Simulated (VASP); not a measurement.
AgBr:

```
Ag Br
1.0
     4.09212    0.00000    0.04146
     0.00000    4.09190    0.00000
    -0.05767    0.00000    5.78353
Ag Br
2 2
Direct
  0.74997 0.75000 0.74998
  0.25003 0.25000 0.25002
  0.24998 0.25000 0.75000
  0.75002 0.75000 0.25000
```

Base run:

- Program: VASP 6.6.1
- Functional: HF
- Potentials or basis: VASP PAW PBE potentials, release 64 (Ag, Br)
- Cutoff: 400 eV
- k mesh: 4 × 4 × 4
- Occupations: gaussian, width 0.01 eV
- Spin: no spin polarisation

Its results: band gap on the k mesh 9.43 eV; pressure 8.2 GPa.

**Question.** The run is repeated on the same cell with these changes: functional from HF to HSE06. What comes out?

**Answer.** Band gap on the k mesh 2.01 eV; pressure 0.7 GPa.

Caveats: the PAW data sets were made with another functional, which shifts forces and pressure a little.

A k mesh can miss the band edges.

Wall time of the runs with 4 atoms in the input: HSE06 single point, 13 min on 4 MPI ranks of Intel Xeon 6975P-C (Granite Rapids); HF single point, 48 min on 4 MPI ranks of AMD EPYC 9R45 (Zen 5). This isn't a like-for-like benchmark. The hosts were shared with other jobs.
